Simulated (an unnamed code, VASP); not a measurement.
# Two plane-wave programs on GaBiSe4

INCAR

```
PREC = Accurate
ENCUT = 600
EDIFF = 1E-7
ISMEAR = 0
SIGMA = 0.15
LREAL = F
LASPH = T
NELM = 60
ALGO = Normal
ISIF = 3
LWAVE = F
LCHARG = F
GGA = PE
IBRION = 2
NSW = 36
EDIFFG = -0.08
```

Contents of KPOINTS:

```
regular mesh
0
Gamma
  2 2 3
```

POSCAR

```
GaBiSe4
1.0
    5.5993020400      0.0000000000      0.0000000000
    0.0000000000      5.5993020400      0.0000000000
    0.0000000000      0.0000000000      5.1263937000
Ga Bi Se
1 1 4
Direct
    0.5000000000      0.5000000000      0.1053945200
    0.5000000000      0.5000000000      0.5734934700
    0.2562104100      0.2562104100      0.3347577300
    0.7437895900      0.7437895900      0.3347577300
    0.7437895900      0.2562104100      0.3347577300
    0.2562104100      0.7437895900      0.3347577300
```

Input for the unnamed code:

```yaml
crystal:
  lattice:
    - [5.59930204, 0.0, 0.0]
    - [0.0, 5.59930204, 0.0]
    - [0.0, 0.0, 5.1263937]
  atoms:
    - { symbol: Ga, position: [0.5, 0.5, 0.10539452] }
    - { symbol: Bi, position: [0.5, 0.5, 0.57349347] }
    - { symbol: Se, position: [0.25621041, 0.25621041, 0.33475773] }
    - { symbol: Se, position: [0.74378959, 0.74378959, 0.33475773] }
    - { symbol: Se, position: [0.74378959, 0.25621041, 0.33475773] }
    - { symbol: Se, position: [0.25621041, 0.74378959, 0.33475773] }
basis:
  ecutwfc: 420
kpoints:
  mp_grid: { grid: [2, 2, 3] }
hamiltonian:
  xc: pbe
scf:
  occupations: { method: gaussian, width: 0.15 }
  lower_state_search: "off"
output:
  forces: true
  stress: true
  eigenvalues: true
relax:
  adjacent_minimum: "off"
  f_tol: 0.08
  max_steps: 16
  cell: { stress_tol: 0.8 }
```

Alike in both runs: task relaxation of cell and atoms; functional PBE; k mesh 2 × 2 × 3; occupations gaussian, width 0.15 eV; no spin polarisation.

```csv
,VASP,unnamed code
version,VASP 6.6.1,unnamed code
potentials or method,"VASP PAW PBE potentials, release 64 (Ga_d, Bi_d, Se), cutoff 600 eV","scalar-relativistic, plane waves, PAW"
valence electrons in the cell,52,92
```

```tsv
	VASP	unnamed code	unnamed code less VASP
gap on the k mesh at the Fermi level, each at its own relaxed structure (eV)	none	none	-
relaxed volume (Å³/atom)	41.12	41.69	+0.573
relaxed cell length with the largest relative difference (Å)	6.894	6.977	+0.0834
```

A gap of «none» marks a metal or a gap that the smearing closes. VASP's potentials hold 52 valence electrons a cell and the unnamed code's 92, so a difference there can come from the potentials and not from the codes.

The k mesh is coarse, so the values compare programs but aren't converged. Neither program's run includes spin-orbit coupling. Noted on VASP's run: the volume moved by over 15 %.

How long it took:

|  | unnamed code | VASP |
| --- | --- | --- |
| wall time | 85 s | not given |
| run on | 1 thread | 1 core |
| processor | Intel Xeon at 2.7 GHz | AMD EPYC 7R13 |
| launch command | `dft run input.yaml --threads 1 --pin off --max-ram 2560MiB --backend cpu --events-out ev --progress --plain --runs-dir out` | `mpirun -np 1 vasp_std > vasp.out` |

Each run was timed once on a shared host, so it is rough. The unnamed code's time covers its whole relaxation, of 15 steps. The unnamed code was a development build.
